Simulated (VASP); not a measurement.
Runs of VASP 6.6.1 on MgSe. Symmetry: Fm-3m, No. 225, cubic system. Conventional cell: a = 5.473 Å, b = 5.473 Å, c = 5.473 Å, α = 90.00°, β = 90.00°, γ = 90.00°. Within 3.6 Å of Mg (site symmetry m-3m) lie 6 Se at 2.74 Å. Se (site symmetry m-3m) has 6 Mg at 2.74 Å within 3.6 Å. 

```tsv
level	k mesh	cutoff (eV)	grid for exact exchange (PRECFOCK)	share of exact exchange	screening parameter	gap on the mesh (eV)	pressure (GPa)
PBE-based screened hybrid with 40 % exact exchange	4 × 4 × 4	520	Normal	0.4	0.2078 1/Å	3.17	(b)
PBE0	4 × 4 × 4	520	Normal	0.25	-	3.37	(a)
PBE	3 × 3 × 3	600	-	-	-	2.47	2.7
PBE-based screened hybrid with 15 % exact exchange	4 × 4 × 4	520	Normal	0.15	0.1 1/Å	2.47	0.3
```

Alike in all rows: task single point; potentials or basis VASP PAW PBE potentials, release 64 (Mg, Se); no spin polarisation; cell as given; smearing gaussian 0.01 eV.

**Question.** Estimate the missing entries.

**Answer.** (a) -0.3; (b) -1.2.

Caveats: all runs use coarse meshes; the PAW data sets were made with another functional, which shifts forces and pressure a little (at least some runs); an odd mesh through Γ misses points on the zone boundary, where band edges can lie (at least some runs).

A k mesh can miss the band edges, and the runs leave out spin-orbit coupling on Se.

Time and hardware: 4 timed runs behind this (inputs of 2 atoms) took 7.5 s to 4 min of wall time each, on one MPI rank of AMD EPYC 7R13 (Zen 3). For example: PBE single point, 7.5 s; PBE0 single point, 2.8 min. Launch command: `mpirun -np 1 vasp_std > vasp.out`. This isn't a like-for-like benchmark. The hosts were shared with other jobs, which can slow a run.
